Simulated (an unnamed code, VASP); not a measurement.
**Cl: VASP beside the unnamed code**

```
Cl
1.0
     8.43433    0.00000    0.00000
     0.00000    8.43433    0.00000
     0.00000    0.00000    8.43433
Cl
16
Cartesian
  2.7924 0.4610 6.2974
  2.8717 2.5215 6.2278
  7.9520 8.2396 6.7199
  5.9089 8.2027 6.7456
  7.8376 3.5934 6.1248
  7.8898 3.5693 4.0657
  5.6576 -0.3977 3.6844
  5.6780 -0.4229 1.6306
  1.2014 7.3494 3.5280
  1.4648 7.1706 1.5305
  7.8965 3.4008 0.9220
  5.8333 3.2623 0.8993
  2.7095 5.8614 7.8923
  2.6341 5.8852 5.8434
  2.9104 2.9265 1.1648
  2.9396 2.7436 3.2181
```

Alike in both runs: functional PBE; dispersion D3(BJ); k mesh 1 × 1 × 1; occupations fermi-dirac, width 0.02 eV; no spin polarisation.

The unnamed code relaxed the structure, and its values are those at the end. VASP's run is a single point on that final structure, the one shown.

|  | VASP | unnamed code |
| --- | --- | --- |
| version | VASP 6.6.1 | unnamed code |
| potentials or method | VASP PAW PBE potentials, release 64 (Cl) | scalar-relativistic, plane waves, PAW |
| plane-wave cutoff (eV) | 520 | 420 |
| valence electrons in the cell | 112 | 112 |

The unnamed code gave:

```
gap on the k mesh at the Fermi level (eV) : 1.70
rms of the force components (eV/Å)        : 0.047
```

**Question.** What did VASP give for the same quantities?

**Answer.** gap on the k mesh at the Fermi level (eV): 1.75; rms of the force components (eV/Å): 0.107.

The unnamed code's warnings: xc potential rough in thin density.

Cost of the runs:

|  | VASP | unnamed code |
| --- | --- | --- |
| wall time | not given | 48 s |
| run on | 1 core | 1 thread |
| processor | AMD EPYC 9R45 (Zen 5) | Arm Neoverse V1 |
| launch command | `mpirun -np 1 vasp_gam > vasp.out` | `dft run input.yaml --threads 1 --pin off --max-ram 3072MiB --backend cpu --events-out ev --progress --plain --runs-dir out` |

Each run was timed once on a host shared with other jobs, which can slow it. The unnamed code's time covers its whole relaxation, of 15 steps. The unnamed code was a development build.
